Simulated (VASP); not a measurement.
# BP (F-43m) in VASP: single point with r2SCAN

Aim: the single point of BP with r2SCAN.

All numbers are computed with VASP 6.6.1; they aren't measurements. Logs are shortened: lines on timing, memory, paths and dates and some standing lists are left out, and cuts for length are marked.

## (1) The cell of the first run

It takes space group F-43m (No. 216, cubic). The conventional cell has a = 4.537 Å, b = 4.537 Å, c = 4.537 Å, α = 90.00°, β = 90.00°, γ = 90.00°. B (site symmetry -43m) has 4 P at 1.96 Å within 2.6 Å. P (site symmetry -43m) has 4 B at 1.96 Å within 2.6 Å.

## (2) Single point, r2SCAN

POSCAR reads:

```
BP
1.0
    0.0000000000      2.2683154573      2.2683154573
    2.2683154573      0.0000000000      2.2683154573
    2.2683154573      2.2683154573      0.0000000000
B P
1 1
Direct
    0.0000000000      0.0000000000      0.0000000000
    0.2500000000      0.2500000000      0.2500000000
```

INCAR.step1 reads:

```
SYSTEM = BP
PREC = Accurate
ENCUT = 550
ISMEAR = 0
SIGMA = 0.01
LREAL = .FALSE.
LASPH = .TRUE.
NELM = 120
NBANDS = 11
GGA = PE
ALGO = Normal
EDIFF = 1E-5
LWAVE = .TRUE.
LCHARG = .FALSE.
GGA_COMPAT = .FALSE.
```

INCAR.step2 reads:

```
SYSTEM = BP
PREC = Accurate
ENCUT = 550
EDIFF = 1E-6
ISMEAR = 0
SIGMA = 0.01
LREAL = .FALSE.
LASPH = .TRUE.
NELM = 120
ALGO = Normal
ISIF = 2
LWAVE = .FALSE.
LCHARG = .FALSE.
METAGGA = R2SCAN
LMIXTAU = .TRUE.
NBANDS = 11
ISTART = 1
GGA_COMPAT = .FALSE.
```

KPOINTS reads:

```
regular mesh
0
G
  8 8 8
  0 0 0
```

Potentials or basis: VASP PAW PBE potentials, release 64 (B, P).

Launch:

```sh
> cat potpaw_PBE.64/B/POTCAR potpaw_PBE.64/P/POTCAR > POTCAR
> cp INCAR.step1 INCAR
> mpirun -np 1 vasp_std > vasp.out
> cp INCAR.step2 INCAR
> mpirun -np 1 vasp_std > vasp.out
```

OUTCAR:

```text
SYSTEM = BP
   PREC = Accurate
   ENCUT = 550
   EDIFF = 1E-6
   ISMEAR = 0
   LREAL = .FALSE.
   LASPH = .TRUE.
   NELM = 120
   ISIF = 2
   METAGGA = R2SCAN
   ISTART = 1

 ion  position               nearest neighbor table
   1  0.000  0.000  0.000-   2 1.96   2 1.96   2 1.96   2 1.96
   2  0.250  0.250  0.250-   1 1.96   1 1.96   1 1.96   1 1.96

  LATTYP: Found a face centered cubic cell.
 ALAT       =     4.5366309146

  Lattice vectors:

 A1 = (   0.0000000000,   2.2683154573,   2.2683154573)
 A2 = (   2.2683154573,   0.0000000000,   2.2683154573)
 A3 = (   2.2683154573,   2.2683154573,   0.0000000000)

Analysis of symmetry for initial positions (statically):
=====================================================================
 Subroutine PRICEL returns:
 Original cell was already a primitive cell.

 Routine SETGRP: Setting up the symmetry group for a
 face centered cubic supercell.

 Subroutine GETGRP returns: Found 24 space group operations
 (whereof 24 operations were pure point group operations)
 out of a pool of 48 trial point group operations.

The static configuration has the point symmetry T_d .

Analysis of symmetry for dynamics (positions and initial velocities):
=====================================================================
 Subroutine PRICEL returns:
 Original cell was already a primitive cell.

 Routine SETGRP: Setting up the symmetry group for a
 face centered cubic supercell.

 Subroutine GETGRP returns: Found 24 space group operations
 (whereof 24 operations were pure point group operations)
 out of a pool of 48 trial point group operations.

The dynamic configuration has the point symmetry T_d .

 Subroutine INISYM returns: Found 24 space group operations
 (whereof 24 operations are pure point group operations),
 and found     1 'primitive' translations

----------------------------------------------------------------------------------------

                                     Primitive cell

  volume of cell :      23.3421

  direct lattice vectors                    reciprocal lattice vectors
     0.000000000  2.268315457  2.268315457    -0.220427894  0.220427894  0.220427894
     2.268315457  0.000000000  2.268315457     0.220427894 -0.220427894  0.220427894
     2.268315457  2.268315457  0.000000000     0.220427894  0.220427894 -0.220427894

  length of vectors
     3.207882483  3.207882483  3.207882483     0.381792312  0.381792312  0.381792312

  position of ions in fractional coordinates (direct lattice)
     0.000000000  0.000000000  0.000000000
     0.250000000  0.250000000  0.250000000

  ion indices of the primitive-cell ions
   primitive index   ion index
                 1           1
                 2           2

----------------------------------------------------------------------------------------

 KPOINTS: regular mesh

Automatic generation of k-mesh.
 Grid dimensions read from file:
 generate k-points for:    8    8    8

 Generating k-lattice:

  Cartesian coordinates                     Fractional coordinates (reciprocal lattice)
    -0.027553487  0.027553487  0.027553487     0.125000000  0.000000000  0.000000000
     0.027553487 -0.027553487  0.027553487     0.000000000  0.125000000  0.000000000
     0.027553487  0.027553487 -0.027553487     0.000000000  0.000000000  0.125000000

  Length of vectors
     0.047724039  0.047724039  0.047724039

  Shift w.r.t. Gamma in fractional coordinates (k-lattice)
     0.000000000  0.000000000  0.000000000

 Subroutine IBZKPT returns following result:
 ===========================================

 Found     29 irreducible k-points:

 Following reciprocal coordinates:
            Coordinates               Weight
  0.000000  0.000000  0.000000      1.000000
  0.125000  0.000000  0.000000      8.000000
  0.250000  0.000000  0.000000      8.000000
  0.375000  0.000000  0.000000      8.000000
  0.500000  0.000000  0.000000      4.000000
  0.125000  0.125000  0.000000      6.000000
[... 16 lines left out ...]
  0.500000  0.250000  0.125000     48.000000
 -0.375000  0.250000  0.125000     24.000000
 [... further k-points ...]
   k-points           NKPTS =     29   k-points in BZ     NKDIM =     29   number of bands    NBANDS=     11
   number of dos      NEDOS =    301   number of ions     NIONS =      2
   total plane-waves  NPLWV =  21952
   dimension x,y,z NGX =    28 NGY =   28 NGZ =   28
   dimension x,y,z NGXF=    56 NGYF=   56 NGZF=   56
   ions per type =               1   1
   NGX,Y,Z   is equivalent  to a cutoff of  14.51, 14.51, 14.51 a.u.
   NGXF,Y,Z  is equivalent  to a cutoff of  29.02, 29.02, 29.02 a.u.
 SYSTEM =  BP
   PREC   = accura    normal or accurate (medium, high low for compatibility)
   ISTART =      1    job   : 0-new  1-cont  2-samecut
   ICHARG =      0    charge: 1-file 2-atom 10-const
   ISPIN  =      1    spin polarized calculation?
   LNONCOLLINEAR =      F non collinear calculations
   LSORBIT =      F    spin-orbit coupling
   LASPH  =      T    aspherical Exc in radial PAW
   ENCUT  =  550.0 eV  40.42 Ry    6.36 a.u.   6.13  6.13  6.13*2*pi/ulx,y,z
   NELM   =    120;   NELMIN=  2; NELMDL=  0     # of ELM steps
   EDIFF  = 0.1E-05   stopping-criterion for ELM
   LREAL  =      F    real-space projection
   EDIFFG = 0.1E-04   stopping-criterion for IOM
   NSW    =      0    number of steps for IOM
   IBRION =     -1    ionic relax: 0-MD 1-quasi-New 2-CG
   NFREE  =      0    steps in history (QN), initial steepest desc. (CG)
   ISIF   =      2    stress and relaxation
   ISYM   =      2    0-nonsym 1-usesym 2-fastsym
   POTIM  = 0.5000    time-step for ionic-motion
   TEBEG  =    0.0;   TEEND  =   0.0 temperature during run
   PSTRESS=    0.0 pullay stress
   NELECT =       8.0000    total number of electrons
   NUPDOWN=      -1.0000    fix difference up-down
   EMIN   =  10.00;   EMAX   =-10.00  energy-range for DOS
   EFERMI =   0.00;   METHOD = LEGACY
   ISMEAR =     0;   SIGMA  =   0.01  broadening in eV -4-tet -1-fermi 0-gaus
   EFERMI_NEDOS =   21; number of points for ismear=-14 and -15
   IALGO  =     38    algorithm
   IMIX   =      4    mixing-type and parameters
     AMIX     =   0.40;   BMIX     =  1.00
     AMIX_MAG =   1.60;   BMIX_MAG =  1.00
  volume/ion in A,a.u.               =      11.67        78.76
  Fermi-wavevector in a.u.,A,eV,Ry     =   1.145666  2.164995 17.858336  1.312551
  Thomas-Fermi vector in A             =   2.282354
   LORBIT       =      0    0 simple, 1 ext, 2 COOP (PROOUT), +10 PAW based schemes
   METAGGA = R2SCAN    functional components
   LHFCALC =     F    Hartree Fock is set to
   AEXX    =    0.0000 exact exchange contribution
   IVDW    =     0    specifies the selected vdW correction
   LEPSILON=     F    determine dielectric tensor
   LRPA    =     F    only Hartree local field effects (RPA)
 non-spin polarized calculation
 Gauss-broadening in eV      SIGMA  =   0.01
  energy-cutoff  :      550.00
  volume of cell :       23.34
 maximum number of plane-waves:       701
 NGX is ok and might be reduce to    28

 number of electron       8.0000000 magnetization

 Free energy of the ion-electron system (eV)
  ---------------------------------------------------
  ext. energy  EPLUGINS =         0.00000000
  ---------------------------------------------------
  free energy    TOTEN  =       -17.31052250 eV

  energy without entropy =      -17.31052250  energy(sigma->0) =      -17.31052250

 E-fermi :   7.5527     XC(G=0): -11.5046

 val. band max:        7.4000819959   @ k =   0.0000   0.0000   0.0000
 cond. band min:       8.8761863571   @ k =   0.3750   0.3750   0.0000
 fundamental gap:      1.4761043611
 Fermi energy:         7.5526588263

 k-point     1 :       0.0000    0.0000    0.0000
  band No.  band energies     occupation
      1      -8.8673      2.00000
      2       7.4001      2.00000
      3       7.4001      2.00000
      4       7.4001      2.00000
      5      11.0420      0.00000
      6      11.0420      0.00000
      7      11.0420      0.00000
      8      15.4254      0.00000
      9      19.8109      0.00000
     10      20.0494      0.00000
     11      20.0494      0.00000

 k-point     2 :       0.1250    0.0000    0.0000
  band No.  band energies     occupation
      1      -8.5717      2.00000
      2       5.4473      2.00000
      3       6.9469      2.00000
      4       6.9469      2.00000
      5      11.6486      0.00000
      6      11.6725      0.00000
      7      11.6725      0.00000
      8      16.2457      0.00000
      9      19.1504      0.00000
     10      19.1504      0.00000
     11      20.6774      0.00000

 k-point     3 :       0.2500    0.0000    0.0000
  band No.  band energies     occupation
      1      -7.7046      2.00000
      2       2.2988      2.00000
      3       6.2156      2.00000
      4       6.2156      2.00000
      5      11.7610      0.00000
      6      12.4922      0.00000
      7      12.4922      0.00000
      8      17.7958      0.00000
      9      18.9169      0.00000
     10      18.9169      0.00000
     11      21.3385      0.00000

 k-point     4 :       0.3750    0.0000    0.0000
  band No.  band energies     occupation
      1      -6.3778      2.00000
      2      -0.5683      2.00000
      3       5.7081      2.00000
      4       5.7081      2.00000
      5      11.6137      0.00000
      6      12.5462      0.00000
      7      12.5462      0.00000
      8      18.3752      0.00000
      9      20.7116      0.00000
     10      20.7116      0.00000
     11      22.1761      0.00000
[... 239 lines left out ...]
 k-point    22 :       0.3750    0.2500    0.1250
  band No.  band energies     occupation
      1      -6.9426      2.00000
      2       2.1870      2.00000
      3       3.4128      2.00000
      4       5.3106      2.00000
      5      11.1633      0.00000
      6      13.8228      0.00000
      7      14.0720      0.00000
      8      15.4500      0.00000
      9      19.7041      0.00000
     10      22.1789      0.00000
     11      24.0482      0.00000

 k-point    23 :       0.5000    0.2500    0.1250
  band No.  band energies     occupation
      1      -5.6456      2.00000
      2      -0.0914      2.00000
      3       2.7212      2.00000
      4       4.5039      2.00000
      5      11.8600      0.00000
      6      13.2580      0.00000
      7      15.2580      0.00000
      8      16.3060      0.00000
      9      20.6866      0.00000
     10      21.5980      0.00000
     11      25.5034      0.00000

 k-point    24 :      -0.3750    0.2500    0.1250
  band No.  band energies     occupation
      1      -4.6692      2.00000
      2      -1.5139      2.00000
      3       2.6341      2.00000
      4       4.1176      2.00000
      5      11.9602      0.00000
      6      12.9621      0.00000
      7      16.3038      0.00000
      8      17.9158      0.00000
      9      18.4921      0.00000
     10      22.7122      0.00000
     11      25.2115      0.00000

 [... further k-points ...]

------------------------ aborting loop because EDIFF is reached ----------------------------------------

  FORCE on cell =-STRESS in cart. coord.  units (eV):
  Direction    XX          YY          ZZ          XY          YZ          ZX
  --------------------------------------------------------------------------------------
  -------------------------------------------------------------------------------------
  Total       -0.0743535     -0.0743535     -0.0743535     -0.0000000     -0.0000000     -0.0000000
  in kB       -5.1035406     -5.1035406     -5.1035406     -0.0000000     -0.0000000     -0.0000000
  external PRESSURE =      -5.1035406 kB  Pullay stress =       0.0000000 kB

 VOLUME and BASIS-vectors are now :
 -----------------------------------------------------------------------------
  energy-cutoff  :      550.00
  volume of cell :       23.34
      direct lattice vectors                 reciprocal lattice vectors
     0.000000000  2.268315457  2.268315457    -0.220427894  0.220427894  0.220427894
     2.268315457  0.000000000  2.268315457     0.220427894 -0.220427894  0.220427894
     2.268315457  2.268315457  0.000000000     0.220427894  0.220427894 -0.220427894

 POSITION                                       TOTAL-FORCE (eV/Angst)
 -----------------------------------------------------------------------------------
      0.00000      0.00000      0.00000        -0.000000     -0.000000     -0.000000
      1.13416      1.13416      1.13416         0.000000      0.000000      0.000000
 -----------------------------------------------------------------------------------
    total drift:                               -0.000000     -0.000000     -0.000000

  FREE ENERGIE OF THE ION-ELECTRON SYSTEM (eV)
  ---------------------------------------------------
  free  energy   TOTEN  =       -17.3105225033 eV

  energy  without entropy=      -17.3105225033  energy(sigma->0) =      -17.31052250
```

It took 54 s on 1 thread of Intel Xeon 8481C, shared host; peak memory 0.16 GiB.

Results:

```yaml
Free_energy: -17.3105 eV
Pressure: -0.5 GPa
Band_gap_on_the_k_mesh: 1.48 eV (least direct gap 3.64 eV)
```

Levels at points of the mesh, in eV from the valence-band top:
| k point | band 1 | band 2 | band 3 | band 4 | band 5 | band 6 | band 7 | band 8 | band 9 |
| --- | --- | --- | --- | --- | --- | --- | --- | --- | --- |
| (0.00, 0.00, 0.00) | -16.27 | 0.00 | 0.00 | 0.00 | 3.64 | 3.64 | 3.64 | 8.03 | 12.41 |
| (0.50, 0.00, 0.00) | -12.77 | -9.51 | -1.87 | -1.87 | 4.14 | 5.03 | 5.03 | 10.92 | 15.49 |
| (0.50, 0.50, 0.00) | -11.10 | -9.13 | -4.35 | -4.35 | 1.54 | 1.91 | 13.07 | 13.07 | 16.41 |

Caveat: the PAW data sets were made with another functional, which shifts forces and pressure a little.
